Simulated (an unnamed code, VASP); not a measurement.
## ZrH4: VASP beside the unnamed code

```
Zr H
1.0
     3.53811    0.00000    0.00000
     0.00000    3.53811    0.00000
     0.00000    0.00000    7.14721
Zr H
2 8
Direct
  0.00000 0.00000 0.79789
  0.00000 0.00000 0.20211
  0.50000 0.50000 0.00000
  0.50000 0.50000 0.50000
  0.00000 0.50000 0.00000
  0.00000 0.50000 0.50000
  0.50000 0.00000 0.00000
  0.50000 0.00000 0.50000
  0.50000 0.50000 0.76593
  0.50000 0.50000 0.23407
```

Alike in both runs: task single point; functional PBE; k mesh 6 × 6 × 4; occupations gaussian, width 0.1 eV; no spin polarisation.

|  | VASP | unnamed code |
| --- | --- | --- |
| version | VASP 6.6.1 | unnamed code |
| potentials or method | VASP PAW PBE potentials, release 64 (Zr_sv, H) | scalar-relativistic, plane waves, PAW |
| plane-wave cutoff (eV) | 520 | 420 |
| valence electrons in the cell | 32 | 32 |

The unnamed code gave:

| Quantity | Value |
| --- | --- |
| gap on the k mesh at the Fermi level (eV) | none |
| pressure (GPa) | -17.6 |
| traceless stress, the component that is largest in VASP (GPa) | 7.41 |
| rms of the force components (eV/Å) | 0.473 |

Q: Estimate VASP's values.

A: gap on the k mesh at the Fermi level (eV): none; pressure (GPa): -17.7; traceless stress, the component that is largest in VASP (GPa): 7.43; rms of the force components (eV/Å): 0.475.

Atom by atom the forces differ by 0.002 eV/Å (rms over components). A gap of «none» marks a metal or a gap that the smearing closes.

Cost of the runs:

- unnamed code: 6.2 s of wall time on 1 thread of an Intel Xeon at 2.5 GHz (Skylake/Cascade Lake), started by `dft run input.yaml --threads 1 --pin off --max-ram 2560MiB --backend cpu --events-out ev --progress --plain --runs-dir out`.

Each run was timed once on a shared host, so it is rough. A run may also have computed things that aren't shown. The unnamed code was a development build.
